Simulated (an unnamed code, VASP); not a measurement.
# One calculation of ZrS, two programs

```
Zr S
1.0
     0.00000    2.58308    2.58308
     2.58308    0.00000    2.58308
     2.58308    2.58308    0.00000
Zr S
1 1
Direct
  0.04106 0.95894 0.00000
  0.50000 0.50000 0.50000
```

Change from the starting cell: all Zr atoms moved -0.150 Å, as atom 1 along Cartesian [1 -1 0].

Alike in both runs: task single point; functional PBEsol; k mesh 20 × 20 × 20; occupations gaussian, width 0.15 eV; no spin polarisation.

|  | VASP | unnamed code |
| --- | --- | --- |
| version | VASP 6.6.1 | unnamed code |
| potentials or method | VASP PAW PBE potentials, release 64 (Zr_sv, S), cutoff 520 eV | scalar-relativistic, plane waves, PAW |
| valence electrons in the cell | 18 | 18 |

```tsv
	VASP	unnamed code	unnamed code less VASP
gap on the k mesh at the Fermi level (eV)	none	none	-
pressure (GPa)	1.8	1.5	-0.23
traceless stress, the component that is largest in VASP (GPa)	-1.98	-1.97	+0.011
rms of the force components (eV/Å)	0.560	0.553	-0.0063
```

VASP's potentials were made for PBE, not for PBEsol. Atom by atom the forces differ by 0.006 eV/Å (rms over components). A gap of «none» marks a metal or a gap that the smearing closes.

Cost of the runs:

|  | VASP | unnamed code |
| --- | --- | --- |
| wall time | not given | 30 s |
| run on | 1 core | 1 thread |
| processor | Intel Xeon Platinum 8488C (Sapphire Rapids) | Intel Xeon 6975P-C (Granite Rapids) |
| launch command | `mpirun -np 1 vasp_std > vasp.out` | `dft run input.yaml --threads 1 --pin off --max-ram 2560MiB --backend cpu --events-out ev --progress --plain --runs-dir out` |

Each run was timed once on a shared host, so it is rough. A time includes anything else that the run computed. The unnamed code was a development build. These times show the scale of the cost.
